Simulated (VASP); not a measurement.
# H4C5S3O7 in VASP: a series of runs, part 2 of 2

VASP 6.6.1. The steps go on from the part before.

## (3) Single point, r2SCAN+D3(BJ)

The input, POSCAR:

```
H4C5S3O7
1.0
    9.9159620000      0.0000000000      0.0000000000
    0.0000000000      9.9159620000      0.0000000000
    0.0000000000      0.0000000000      9.9159620000
O C H S
14 10 8 6
Direct
    0.1541655767      0.4685274107      0.6674188546
    0.0636146044      0.6786633511      0.6038546739
    0.5830700037      0.3808102532      0.3651587209
    0.4939914050      0.4911374207      0.1851963531
    0.5514038880      0.9721800063      0.7926714524
    0.6278664642      1.0689431847      0.5975012813
    0.2200694194      0.6415111312      0.2341578154
    0.1524108301      0.7951321314      0.0700184208
    0.7697387303      0.0823319008      0.3444244744
    0.4254151034      0.6719569922      0.9666535632
    1.0342818982      0.5178720935      0.9685797505
    0.0615270611      0.2806686835      0.4625673233
    0.4402901100      0.6393731642      0.5394030352
    0.4015545844      0.3853887298      0.8310439270
    0.1438387924      0.6143831531      0.6731066537
    0.5061636985      0.3886259346      0.2510497721
    0.5374970174      1.0426824952      0.6749420782
    0.1500308291      0.7469875338      0.1814246565
    0.8240451103      0.0080274612      0.4098946729
    0.5254255714      0.6347240943      0.9219377807
    0.9610464421      0.4998405601      1.0558733484
    0.1037216561      0.2250210317      0.3703523672
    0.4166514555      0.7448999905      0.5020087814
    0.3228330242      0.3039947108      0.8584542781
    0.0949882624      0.4360040912      0.6008695878
    0.2249000147      0.6422372333      0.7457773638
    0.5999115366      0.4654313923      0.4037328905
    0.4787331779      0.2872741949      0.2402691741
    0.6439113018      0.9390314324      0.7998215403
    0.4330795136      1.0836366658      0.6717653819
    0.2842891088      0.6035823857      0.1761805864
    0.0774206275      0.7823144139      0.2622035058
    0.9084847239     -0.1007970785      0.4974908133
    0.6610654619      0.5945666190      0.8583937696
    0.8631638564      0.4647657988      1.1767289951
    0.1616383766      0.1461582850      0.2420541749
    0.3935170385      0.8894951393      0.4409254493
    0.2318887466      0.1781269432      0.8857234427
```

The input, INCAR.step1:

```
SYSTEM = H4C5S3O7
ALGO     = Normal         ! electronic algorithm
EDIFF    = 1E-4           ! SCF threshold, eV
ENCUT    = 520            ! plane-wave cutoff, eV
GGA      = PE             ! functional
ISMEAR   = -1             ! smearing method
LASPH    = .TRUE.         ! aspherical terms in the spheres
LCHARG   = .FALSE.        ! write CHGCAR
LREAL    = Auto         
LWAVE    = .TRUE.         ! write WAVECAR
NBANDS   = 109            ! bands
NELM     = 100            ! most SCF steps
PREC     = Accurate       ! precision mode
SIGMA    = 0.02           ! smearing width, eV
```

The input, INCAR.step2:

```
SYSTEM = H4C5S3O7
ALGO     = Normal         ! electronic algorithm
EDIFF    = 1E-6           ! SCF threshold, eV
ENCUT    = 520            ! plane-wave cutoff, eV
ISIF     = 2              ! what is computed and relaxed
ISMEAR   = -1             ! smearing method
ISTART   = 1            
IVDW     = 12             ! dispersion correction
LASPH    = .TRUE.         ! aspherical terms in the spheres
LCHARG   = .FALSE.        ! write CHGCAR
LMIXTAU  = .TRUE.       
LREAL    = Auto         
LWAVE    = .FALSE.        ! write WAVECAR
METAGGA  = R2SCAN         ! meta-GGA
NBANDS   = 109            ! bands
NELM     = 100            ! most SCF steps
PREC     = Accurate       ! precision mode
SIGMA    = 0.02           ! smearing width, eV
VDW_A1   = 0.49484001   
VDW_A2   = 5.73083694   
VDW_S6   = 1.0          
VDW_S8   = 0.78981345
```

The input, KPOINTS:

```
k-points
0
G
  1 1 1
  0 0 0
```

Potentials or basis: VASP PAW PBE potentials, release 64 (O, C, H, S).

Started as:

```console
cat potpaw_PBE.64/O/POTCAR potpaw_PBE.64/C/POTCAR potpaw_PBE.64/H/POTCAR potpaw_PBE.64/S/POTCAR > POTCAR
cp INCAR.step1 INCAR
mpirun -np 1 vasp_gam > vasp.out
cp INCAR.step2 INCAR
mpirun -np 1 vasp_gam > vasp.out
```

OUTCAR:

```text
SYSTEM = H4C5S3O7
   EDIFF = 1E-6
   ENCUT = 520
   ISIF = 2
   ISMEAR = -1
   ISTART = 1
   IVDW = 12
   LASPH = .TRUE.
   LREAL = Auto
   METAGGA = R2SCAN
   NELM = 100
   PREC = Accurate
 IVDW          = 12

 ion  position               nearest neighbor table
   1  0.154  0.469  0.667-  25 0.94  15 1.45
   2  0.064  0.679  0.604-  15 1.23
   3  0.583  0.381  0.365-  27 0.94  16 1.37
   4  0.494  0.491  0.185-  16 1.21
[... 382 lines left out ...]
  -------------------------------------------------------------------------------------
  Total       1.04531    -0.76369    -0.79045     1.81066     2.95599    -1.95308
  in kB       1.71772    -1.25495    -1.29891     2.97538     4.85745    -3.20941
  external pressure =       -0.28 kB  Pullay stress =        0.00 kB

 VOLUME and BASIS-vectors are now :
 -----------------------------------------------------------------------------
  energy-cutoff  :      520.00
  volume of cell :      975.00
      direct lattice vectors                 reciprocal lattice vectors
     9.915962000  0.000000000  0.000000000     0.100847502  0.000000000  0.000000000
     0.000000000  9.915962000  0.000000000     0.000000000  0.100847502  0.000000000
     0.000000000  0.000000000  9.915962000     0.000000000  0.000000000  0.100847502

 POSITION                                       TOTAL-FORCE (eV/Angst)
 -----------------------------------------------------------------------------------
      1.52870      4.64590      6.61810         0.888760      3.262611      1.284497
      0.63080      6.72960      5.98780         1.850160     -1.084814      1.691078
      5.78170      3.77610      3.62090        -0.874406     -1.491467     -0.593815
      4.89840      4.87010      1.83640        -0.773090     -0.832725      0.181388
      5.46770      9.64010      7.86010         0.018852      0.012138     -0.661400
      6.22590      0.68364      5.92480        -0.429017     -0.242514      0.226569
[... 30 lines left out ...]
      3.90210      8.82020      4.37220        -0.113555     -0.929184      0.381889
      2.29940      1.76630      8.78280        -0.021124      0.504741      0.064408
 -----------------------------------------------------------------------------------
    total drift:                                0.019601     -0.006824     -0.010623

  FREE ENERGIE OF THE ION-ELECTRON SYSTEM (eV)
  ---------------------------------------------------
  free  energy   TOTEN  =      -283.1152324246 eV

  energy  without entropy=     -283.1152324246  energy(sigma->0) =     -283.11523242
```

OUTCAR.step1:

```text
SYSTEM = H4C5S3O7
   EDIFF = 1E-4
   ENCUT = 520
   GGA = PE
   ISMEAR = -1
   LASPH = .TRUE.
[... 408 lines left out ...]
      6.22590      0.68364      5.92480         0.026799     -0.038680     -0.195824
[... 30 lines left out ...]
      3.90210      8.82020      4.37220        -0.151493     -0.549679      0.223713
      2.29940      1.76630      8.78280        -0.265725      0.140791      0.138197
 -----------------------------------------------------------------------------------
    total drift:                                0.013246     -0.002449     -0.003560

  FREE ENERGIE OF THE ION-ELECTRON SYSTEM (eV)
  ---------------------------------------------------
  free  energy   TOTEN  =      -237.7182915443 eV

  energy  without entropy=     -237.7182915443  energy(sigma->0) =     -237.71829154
```

OSZICAR.step1:

```text
N       E                     dE             d eps       ncg     rms          rms(c)
DAV:   1     0.156954714056E+04    0.15695E+04   -0.83321E+04   234   0.135E+03
DAV:   2    -0.388301615282E+02   -0.16084E+04   -0.15611E+04   279   0.309E+02
DAV:   3    -0.249091130250E+03   -0.21026E+03   -0.20842E+03   252   0.122E+02
DAV:   4    -0.255064368327E+03   -0.59732E+01   -0.58921E+01   284   0.220E+01
DAV:   5    -0.255183657852E+03   -0.11929E+00   -0.11908E+00   260   0.307E+00    0.446E+01
DAV:   6    -0.239768410428E+03    0.15415E+02   -0.50655E+01   236   0.248E+01    0.219E+01
DAV:   7    -0.238071992642E+03    0.16964E+01   -0.45557E+00   268   0.911E+00    0.134E+01
DAV:   8    -0.237800427944E+03    0.27156E+00   -0.31767E+00   260   0.510E+00    0.236E+00
DAV:   9    -0.237721416867E+03    0.79011E-01   -0.39792E-01   260   0.233E+00    0.126E+00
DAV:  10    -0.237718127568E+03    0.32893E-02   -0.10098E-01   260   0.110E+00    0.566E-01
DAV:  11    -0.237718570985E+03   -0.44342E-03   -0.11283E-02   260   0.390E-01    0.277E-01
DAV:  12    -0.237718693596E+03   -0.12261E-03   -0.20695E-03   252   0.176E-01    0.128E-01
DAV:  13    -0.237718476751E+03    0.21684E-03   -0.17447E-03   252   0.167E-01    0.615E-02
DAV:  14    -0.237718370132E+03    0.10662E-03   -0.45959E-04   236   0.789E-02    0.508E-02
DAV:  15    -0.237718291544E+03    0.78588E-04   -0.13010E-04   148   0.517E-02
   1 F= -.23771829E+03 E0= -.23771829E+03  d E =-.541186E-12
```

Wall time 6.6 min (1 thread of Intel Xeon 6975P-C (Granite Rapids), shared host); peak memory 1.1 GiB.

Results:

| Property | Result |
| --- | --- |
| Free energy | -283.1152 eV |
| Pressure | 0.0 GPa |
| Largest force | 7.240 eV/Å |
| Band gap on the k mesh | 4.64 eV |
| Dispersion energy per atom | -0.024 eV |

Forces in eV/Å, atoms in the order of the input:
```
O    0.889  3.263  1.284
O    1.850 -1.085  1.691
O   -0.874 -1.491 -0.594
O   -0.773 -0.833  0.181
O    0.019  0.012 -0.661
O   -0.429 -0.243  0.227
O   -1.450  1.105  0.918
O    0.552 -0.310 -0.106
O   -2.455  3.348 -2.930
O   -1.850  0.465  0.773
O    1.391  0.550 -1.783
O   -0.761  0.971  1.550
O    0.595 -3.449  1.408
O    0.455  1.073 -0.042
C   -0.751 -2.270 -1.283
C    2.265  2.010  1.334
C    0.154  0.632  0.990
C   -1.144  0.056  1.284
C    3.673 -4.804  3.981
C    1.155 -0.048 -0.534
C   -2.053 -1.020  2.676
C    1.456 -2.025 -3.192
C   -0.590  4.251 -2.031
C   -0.509 -1.665 -0.051
H   -1.188 -0.489 -1.202
H   -0.733  0.504 -0.353
H    0.459  1.859  0.491
H   -1.222 -1.542 -1.286
H   -0.127  0.112 -0.142
H    0.407 -0.347 -0.178
H    1.461 -0.578 -1.561
H    0.690 -0.235 -0.518
S   -1.159  1.502 -1.231
S    0.774 -0.264 -0.327
S    0.701  0.391 -0.865
S   -0.743  1.020  1.635
S   -0.114 -0.929  0.382
S   -0.021  0.505  0.064
```

Caveat: the k points lie up to 0.63 Å⁻¹ apart; the PAW data sets were made with another functional, which shifts forces and pressure a little.
